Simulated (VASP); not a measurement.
Here is a VASP 6.6.1 calculation.

POSCAR

```
TiO2
1.0
    2.6318545414     -2.6324672724      0.0000000000
    2.6318545414      2.6324672724      0.0000000000
   -2.5613418515      0.0000000000      4.6651584674
Ti O
2 4
Direct
    0.1341100000      0.8658900000      0.2500000000
    0.8658900000      0.1341100000      0.7500000000
    0.3312200000      0.0887600000      0.6671500000
    0.6687800000      0.9112400000      0.3328500000
    0.9112400000      0.6687800000      0.8328500000
    0.0887600000      0.3312200000      0.1671500000
```

The input INCAR.step1:

```
PREC = Accurate ; ENCUT = 520
ISMEAR = -1 ; SIGMA = 0.02
LREAL = F ; LASPH = T
NELM = 80 ; NBANDS = 33
GGA = PE ; ALGO = Normal
EDIFF = 1E-4 ; LWAVE = T
LCHARG = F
```

File INCAR.step2:

```
PREC = Accurate ; ENCUT = 520
EDIFF = 1E-7 ; ISMEAR = -1
SIGMA = 0.02 ; LREAL = F
LASPH = T ; NELM = 80
ALGO = Normal ; ISIF = 2
LWAVE = F ; LCHARG = F
METAGGA = R2SCAN ; LMIXTAU = T
IVDW = 12 ; VDW_S6 = 1.0
VDW_S8 = 0.78981345 ; VDW_A1 = 0.49484001
VDW_A2 = 5.73083694 ; NBANDS = 33
ISTART = 1
```

KPOINTS

```
Automatic mesh
0
Gamma
  6 6 4
```

Potentials or basis: VASP PAW PBE potentials, release 64 (Ti_sv, O).

Launch:

```bash
$ cat potpaw_PBE.64/Ti_sv/POTCAR potpaw_PBE.64/O/POTCAR > POTCAR
$ cp INCAR.step1 INCAR
$ mpirun -np 1 vasp_std > vasp.out
$ cp INCAR.step2 INCAR
$ mpirun -np 1 vasp_std > vasp.out
```

Question: Predict the largest force.

Answer: 0.349 eV/Å.

Question: Estimate the band gap on the k mesh.

Answer: 2.68 eV (least direct gap 3.03 eV).

Question: Predict the dispersion energy per atom.

Answer: -0.113 eV.

Question: Estimate the pressure.

Answer: 13.5 GPa.

Forces in eV/Å, atoms in the order of the input:
```
Ti   0.000  0.204  0.000
Ti   0.000 -0.204  0.000
O   -0.080  0.068  0.333
O    0.080 -0.068 -0.333
O    0.080  0.068 -0.333
O   -0.080 -0.068  0.333
```

Caveat: the cell stands under pressure; the PAW data sets were made with another functional, which shifts forces and pressure a little. A k mesh can miss the band edges.

Time and hardware: the r2SCAN+D3(BJ) single point behind this (6 atoms in its input) took 9.8 min on one MPI rank of Intel Xeon 8259CL. The host was shared, so the time is rough.
